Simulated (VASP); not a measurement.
# Si4BN3 (F222) in VASP: single point with PBE

Aim: the single point of Si4BN3 with PBE.

Program: VASP 6.6.1. These are calculated values, not measurements. Logs are shortened: lines on timing, memory, paths and dates and some standing lists are left out, and cuts for length are marked.

**1. The cell of the first run**

It takes space group F222 (No. 22, orthorhombic). The conventional cell has a = 6.274 Å, b = 8.278 Å, c = 8.855 Å, α = 90.00°, β = 90.00°, γ = 90.00°. Si (site symmetry 222) has 10 Si at 2.46 to 3.56 Å and 6 N at 2.74 to 3.14 Å and 4 B at 3.41 Å within 3.6 Å. Si (site symmetry 2) has 3 N at 1.67 to 1.84 Å within 2.2 Å. Si (site symmetry 222) has 8 Si at 2.74 to 3.41 Å and 10 N at 3.09 to 3.41 Å and 2 B at 3.14 Å within 3.6 Å. B (site symmetry 222) has 2 N at 1.33 Å within 1.8 Å. Within 1.9 Å of N (site symmetry 2) lie 1 B at 1.33 Å and 2 Si at 1.84 Å. N (site symmetry 222) has 2 Si at 1.67 Å within 2.2 Å.

The cell was generated, and may not be a known phase.

**2. Single point, PBE**

Contents of INCAR:

```
PREC = Accurate
ENCUT = 600
EDIFF = 1E-6
ISMEAR = 0
SIGMA = 0.2
LREAL = F
LASPH = T
NELM = 120
ALGO = Normal
ISIF = 2
LWAVE = F
LCHARG = T
GGA = PE
LELF = T
LVHAR = T
NBANDS = 27
GGA_COMPAT = F
```

Contents of KPOINTS:

```
regular mesh
0
Gamma
  4 4 4
```

Contents of POSCAR:

```
Si4BN3
1.0
    0.0000000000      4.4275342054      4.1390424144
    3.1369549872      0.0000000000      4.1390424144
    3.1369549872      4.4275342054      0.0000000000
Si B N
4 1 3
Direct
    0.2500000000      0.2500000000      0.2500000000
    0.5477189199      0.5477189199      0.9522810801
    0.9522810801      0.9522810801      0.5477189199
    0.0000000000      0.0000000000      0.0000000000
    0.5000000000      0.5000000000      0.5000000000
    0.3494782259      0.6505217741      0.3494782259
    0.6505217741      0.3494782259      0.6505217741
    0.7500000000      0.7500000000      0.7500000000
```

Potentials or basis: VASP PAW PBE potentials, release 64 (Si, B, N).

The run is started by

```console
$ cat potpaw_PBE.64/Si/POTCAR potpaw_PBE.64/B/POTCAR potpaw_PBE.64/N/POTCAR > POTCAR
$ mpirun -np 1 vasp_std > vasp.out
```

OUTCAR:

```text
PREC = Accurate
   ENCUT = 600
   EDIFF = 1E-6
   ISMEAR = 0
   LREAL = F
   LASPH = T
   NELM = 120
   ISIF = 2
   GGA = PE

 ion  position               nearest neighbor table
   1  0.250  0.250  0.250-   2 2.46   3 2.46
   2  0.548  0.548  0.952-   8 1.67   7 1.84   6 1.84   1 2.46   4 2.74   4 2.74
   3  0.952  0.952  0.548-   8 1.67   7 1.84   6 1.84   1 2.46   4 2.74   4 2.74
   4  0.000  0.000  0.000-   2 2.74   2 2.74   3 2.74   3 2.74
   5  0.500  0.500  0.500-   6 1.33   7 1.33
   6  0.349  0.651  0.349-   5 1.33   3 1.84   2 1.84
   7  0.651  0.349  0.651-   5 1.33   3 1.84   2 1.84
   8  0.750  0.750  0.750-   2 1.67   3 1.67

  LATTYP: Found a face centered orthorhombic cell.
 ALAT       =     6.2739099744
 B/A-ratio  =     1.3194459058
 C/A-ratio  =     1.4114114558

  Lattice vectors:

 A1 = (   0.0000000000,   4.4275342054,  -4.1390424144)
 A2 = (   3.1369549872,   4.4275342054,   0.0000000000)
 A3 = (   3.1369549872,   0.0000000000,  -4.1390424144)

Analysis of symmetry for initial positions (statically):
=====================================================================
 Subroutine PRICEL returns:
 Original cell was already a primitive cell.

 Routine SETGRP: Setting up the symmetry group for a
 face centered orthorhombic supercell.

 Subroutine GETGRP returns: Found  4 space group operations
 (whereof  4 operations were pure point group operations)
 out of a pool of  8 trial point group operations.

The static configuration has the point symmetry D_2 .

Analysis of symmetry for dynamics (positions and initial velocities):
=====================================================================
 Subroutine PRICEL returns:
 Original cell was already a primitive cell.

 Routine SETGRP: Setting up the symmetry group for a
 face centered orthorhombic supercell.

 Subroutine GETGRP returns: Found  4 space group operations
 (whereof  4 operations were pure point group operations)
 out of a pool of  8 trial point group operations.

The dynamic configuration has the point symmetry D_2 .

 Subroutine INISYM returns: Found  4 space group operations
 (whereof  4 operations are pure point group operations),
 and found     1 'primitive' translations

----------------------------------------------------------------------------------------

                                     Primitive cell

  volume of cell :     114.9741

  direct lattice vectors                    reciprocal lattice vectors
     0.000000000  4.427534205  4.139042414    -0.159390237  0.112929675  0.120800888
     3.136954987  0.000000000  4.139042414     0.159390237 -0.112929675  0.120800888
     3.136954987  4.427534205  0.000000000     0.159390237  0.112929675 -0.120800888

  length of vectors
     6.060918350  5.193472701  5.426190720     0.229676324  0.229676324  0.229676324

  position of ions in fractional coordinates (direct lattice)
     0.250000000  0.250000000  0.250000000
     0.547718920  0.547718920  0.952281080
     0.952281080  0.952281080  0.547718920
     0.000000000  0.000000000  0.000000000
     0.500000000  0.500000000  0.500000000
     0.349478226  0.650521774  0.349478226
     0.650521774  0.349478226  0.650521774
     0.750000000  0.750000000  0.750000000

  ion indices of the primitive-cell ions
   primitive index   ion index
                 1           1
                 2           2
                 3           3
                 4           4
                 5           5
                 6           6
                 7           7
                 8           8

----------------------------------------------------------------------------------------

 KPOINTS: regular mesh

Automatic generation of k-mesh.
 Grid dimensions read from file:
 generate k-points for:    4    4    4

 Generating k-lattice:

  Cartesian coordinates                     Fractional coordinates (reciprocal lattice)
    -0.039847559  0.028232419  0.030200222     0.250000000 -0.000000000 -0.000000000
     0.039847559 -0.028232419  0.030200222     0.000000000  0.250000000  0.000000000
     0.039847559  0.028232419 -0.030200222     0.000000000  0.000000000  0.250000000

  Length of vectors
     0.057419081  0.057419081  0.057419081

  Shift w.r.t. Gamma in fractional coordinates (k-lattice)
     0.000000000  0.000000000  0.000000000

 Subroutine IBZKPT returns following result:
 ===========================================

 Found     18 irreducible k-points:

 Following reciprocal coordinates:
            Coordinates               Weight
  0.000000  0.000000  0.000000      1.000000
  0.250000  0.000000  0.000000      8.000000
  0.500000  0.000000  0.000000      4.000000
  0.250000  0.250000  0.000000      2.000000
  0.500000  0.250000 -0.000000      8.000000
 -0.250000  0.250000  0.000000      4.000000
[... 10 lines left out ...]
 -0.250000  0.250000  0.500000      2.000000
  0.000000  0.500000  0.500000      1.000000
   k-points           NKPTS =     18   k-points in BZ     NKDIM =     18   number of bands    NBANDS=     27
   number of dos      NEDOS =    301   number of ions     NIONS =      8
   total plane-waves  NPLWV =  96768
   dimension x,y,z NGX =    48 NGY =   42 NGZ =   48
   dimension x,y,z NGXF=    96 NGYF=   84 NGZF=   96
   ions per type =               4   1   3
   NGX,Y,Z   is equivalent  to a cutoff of  13.17, 13.44, 14.71 a.u.
   NGXF,Y,Z  is equivalent  to a cutoff of  26.33, 26.89, 29.41 a.u.
 SYSTEM =  unknown system
   PREC   = accura    normal or accurate (medium, high low for compatibility)
   ISTART =      0    job   : 0-new  1-cont  2-samecut
   ICHARG =      2    charge: 1-file 2-atom 10-const
   ISPIN  =      1    spin polarized calculation?
   LNONCOLLINEAR =      F non collinear calculations
   LSORBIT =      F    spin-orbit coupling
   LASPH  =      T    aspherical Exc in radial PAW
   ENCUT  =  600.0 eV  44.10 Ry    6.64 a.u.  12.11 10.37 10.84*2*pi/ulx,y,z
   NELM   =    120;   NELMIN=  2; NELMDL= -5     # of ELM steps
   EDIFF  = 0.1E-05   stopping-criterion for ELM
   LREAL  =      F    real-space projection
   EDIFFG = 0.1E-04   stopping-criterion for IOM
   NSW    =      0    number of steps for IOM
   IBRION =     -1    ionic relax: 0-MD 1-quasi-New 2-CG
   NFREE  =      0    steps in history (QN), initial steepest desc. (CG)
   ISIF   =      2    stress and relaxation
   ISYM   =      2    0-nonsym 1-usesym 2-fastsym
   POTIM  = 0.5000    time-step for ionic-motion
   TEBEG  =    0.0;   TEEND  =   0.0 temperature during run
   PSTRESS=    0.0 pullay stress
   NELECT =      34.0000    total number of electrons
   NUPDOWN=      -1.0000    fix difference up-down
   EMIN   =  10.00;   EMAX   =-10.00  energy-range for DOS
   EFERMI =   0.00;   METHOD = LEGACY
   ISMEAR =     0;   SIGMA  =   0.20  broadening in eV -4-tet -1-fermi 0-gaus
   EFERMI_NEDOS =   21; number of points for ismear=-14 and -15
   IALGO  =     38    algorithm
   IMIX   =      4    mixing-type and parameters
     AMIX     =   0.40;   BMIX     =  1.00
     AMIX_MAG =   1.60;   BMIX_MAG =  1.00
  volume/ion in A,a.u.               =      14.37        96.99
  Fermi-wavevector in a.u.,A,eV,Ry     =   1.090689  2.061104 16.185538  1.189603
  Thomas-Fermi vector in A             =   2.226919
   LORBIT       =      0    0 simple, 1 ext, 2 COOP (PROOUT), +10 PAW based schemes
   GGA     = PE    functional components
   LHFCALC =     F    Hartree Fock is set to
   AEXX    =    0.0000 exact exchange contribution
   IVDW    =     0    specifies the selected vdW correction
   LEPSILON=     F    determine dielectric tensor
   LRPA    =     F    only Hartree local field effects (RPA)
 non-spin polarized calculation
 Gauss-broadening in eV      SIGMA  =   0.20
  energy-cutoff  :      600.00
  volume of cell :      114.97
 maximum number of plane-waves:      3869
   NGX = 25   NGY = 21   NGZ = 21

 number of electron      34.0000000 magnetization

 Free energy of the ion-electron system (eV)
  ---------------------------------------------------
  ext. energy  EPLUGINS =         0.00000000
  ---------------------------------------------------
  free energy    TOTEN  =       -50.26930119 eV

  energy without entropy =      -50.22643038  energy(sigma->0) =      -50.24786578

 E-fermi :   5.4518     XC(G=0):  -9.7907

 val. band max:        5.3678555388   @ k =  -0.2500   0.2500   0.5000
 cond. band min:       5.5286956741   @ k =  -0.2500   0.2500   0.5000
 fundamental gap:      0.1608401353
 Fermi energy:         5.4518295529

 k-point     1 :       0.0000    0.0000    0.0000
  band No.  band energies     occupation
      1     -12.6543      2.00000
      2     -11.5287      2.00000
      3      -9.4004      2.00000
      4      -4.6900      2.00000
      5      -4.2499      2.00000
      6      -2.2264      2.00000
[... 19 lines left out ...]
     26      11.5830      0.00000
     27      12.1328      0.00000

 k-point     2 :       0.2500    0.0000    0.0000
  band No.  band energies     occupation
      1     -12.5029      2.00000
      2     -11.6560      2.00000
      3      -9.5129      2.00000
      4      -4.9314      2.00000
      5      -4.0339      2.00000
      6      -2.5513      2.00000
[... 19 lines left out ...]
     26      12.1327      0.00000
     27      12.3310      0.00000

 k-point     3 :       0.5000    0.0000    0.0000
  band No.  band energies     occupation
      1     -12.2554      2.00000
      2     -11.8814      2.00000
      3      -9.6181      2.00000
      4      -5.1327      2.00000
      5      -3.8903      2.00000
      6      -2.7101      2.00000
[... 414 lines left out ...]
      1     -12.1781      2.00000
      2     -11.9415      2.00000
      3      -9.6369      2.00000
      4      -5.0099      2.00000
      5      -3.7633      2.00000
      6      -3.3581      2.00000
[... 19 lines left out ...]
     26      10.8241      0.00000
     27      11.9014      0.00000

 k-point    18 :       0.0000    0.5000    0.5000
  band No.  band energies     occupation
      1     -12.0163      2.00000
      2     -11.9483      2.00000
      3      -9.9413      2.00000
      4      -4.6686      2.00000
      5      -4.0798      2.00000
      6      -3.7513      2.00000
[... 19 lines left out ...]
     26      11.1332      0.00000
     27      12.4098      0.00000

------------------------ aborting loop because EDIFF is reached ----------------------------------------

  FORCE on cell =-STRESS in cart. coord.  units (eV):
  Direction    XX          YY          ZZ          XY          YZ          ZX
  --------------------------------------------------------------------------------------
  -------------------------------------------------------------------------------------
  Total       -0.0657856      0.3152117     -0.0555366      0.0000000      0.0000000      0.0000000
  in kB       -0.9167293      4.3925103     -0.7739090      0.0000000      0.0000000      0.0000000
  external PRESSURE =       0.9006240 kB  Pullay stress =       0.0000000 kB

 VOLUME and BASIS-vectors are now :
 -----------------------------------------------------------------------------
  energy-cutoff  :      600.00
  volume of cell :      114.97
      direct lattice vectors                 reciprocal lattice vectors
     0.000000000  4.427534205  4.139042414    -0.159390237  0.112929675  0.120800888
     3.136954987  0.000000000  4.139042414     0.159390237 -0.112929675  0.120800888
     3.136954987  4.427534205  0.000000000     0.159390237  0.112929675 -0.120800888

 POSITION                                       TOTAL-FORCE (eV/Angst)
 -----------------------------------------------------------------------------------
      1.56848      2.21377      2.06952        -0.000000     -0.000000     -0.000000
      4.70543      6.64130      4.53406        -0.000000      0.000000     -0.014890
      4.70543      6.64130      7.88306        -0.000000      0.000000      0.014890
      0.00000      0.00000      0.00000        -0.000000      0.000000      0.000000
      3.13695      4.42753      4.13904        -0.000000      0.000000      0.000000
      3.13695      3.09465      4.13904         0.000000      0.021270      0.000000
      3.13695      5.76041      4.13904         0.000000     -0.021270      0.000000
      4.70543      6.64130      6.20856        -0.000000     -0.000000     -0.000000
 -----------------------------------------------------------------------------------
    total drift:                                0.000000      0.000000      0.000000

  FREE ENERGIE OF THE ION-ELECTRON SYSTEM (eV)
  ---------------------------------------------------
  free  energy   TOTEN  =       -50.2693011884 eV

  energy  without entropy=      -50.2264303770  energy(sigma->0) =      -50.24786578
```

Run time: 2.1 min. Hardware: 1 thread of Intel Xeon (Emerald Rapids), shared host; peak memory 0.31 GiB.

What came out:

```yaml
Free_energy: -50.2693 eV
Pressure: 0.1 GPa
Largest_force: 0.021 eV/Å
Band_gap_on_the_k_mesh: zero (bands 17 and 18 overlap by 0.04 eV)
```

Forces in eV/Å, atoms in the order of the input:
```
Si   0.000  0.000  0.000
Si   0.000  0.000 -0.015
Si   0.000  0.000  0.015
Si   0.000  0.000  0.000
B    0.000  0.000  0.000
N    0.000  0.021  0.000
N    0.000 -0.021  0.000
N    0.000  0.000  0.000
```

Stress tensor (GPa, compression positive):
```
-0.09  0.00  0.00
 0.00  0.44  0.00
 0.00  0.00 -0.08
```

Caveat: the k points lie up to 0.36 Å⁻¹ apart.

The gap in the log of VASP goes by the Fermi energy; the results here count the filled bands.